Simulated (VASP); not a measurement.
Input of a VASP 6.6.1 run:

Contents of INCAR:

```
SYSTEM = ZrO2
PREC = Accurate
ENCUT = 600
EDIFF = 1E-6
ISMEAR = 0
SIGMA = 0.02
LREAL = .FALSE.
LASPH = .TRUE.
NELM = 120
ALGO = Normal
ISIF = 2
LWAVE = .FALSE.
LCHARG = .FALSE.
GGA = PS
NBANDS = 19
GGA_COMPAT = .FALSE.
```

Contents of KPOINTS:

```
regular mesh
0
G
  6 6 6
  0 0 0
```

Contents of POSCAR:

```
ZrO2
1.0
    0.0000000000      2.5350000000      2.5350000000
    2.5350000000      0.0000000000      2.5350000000
    2.5350000000      2.5350000000      0.0000000000
Zr O
1 2
Direct
    0.0000000000      0.0000000000      0.0000000000
    0.2500000000      0.2500000000      0.2500000000
    0.7500000000      0.7500000000      0.7500000000
```

Potentials or basis: VASP PAW PBE potentials, release 64 (Zr_sv, O).

Command:

```bash
$ cat potpaw_PBE.64/Zr_sv/POTCAR potpaw_PBE.64/O/POTCAR > POTCAR
$ mpirun -np 1 vasp_std > vasp.out
```

**Question.** Estimate the pressure.

**Answer.** -0.7 GPa.

**Question.** What does it give for the band gap on the k mesh?

**Answer.** 3.31 eV (least direct gap 3.75 eV).

Caveat: the PAW data sets were made with another functional, which shifts forces and pressure a little. A k mesh can miss the band edges.

Time and hardware: the PBEsol single point behind this (3 atoms in its input) took 15 s of wall time on one MPI rank of Intel Xeon Platinum 8259CL (Skylake/Cascade Lake). The host was shared with other jobs, which can slow a run.
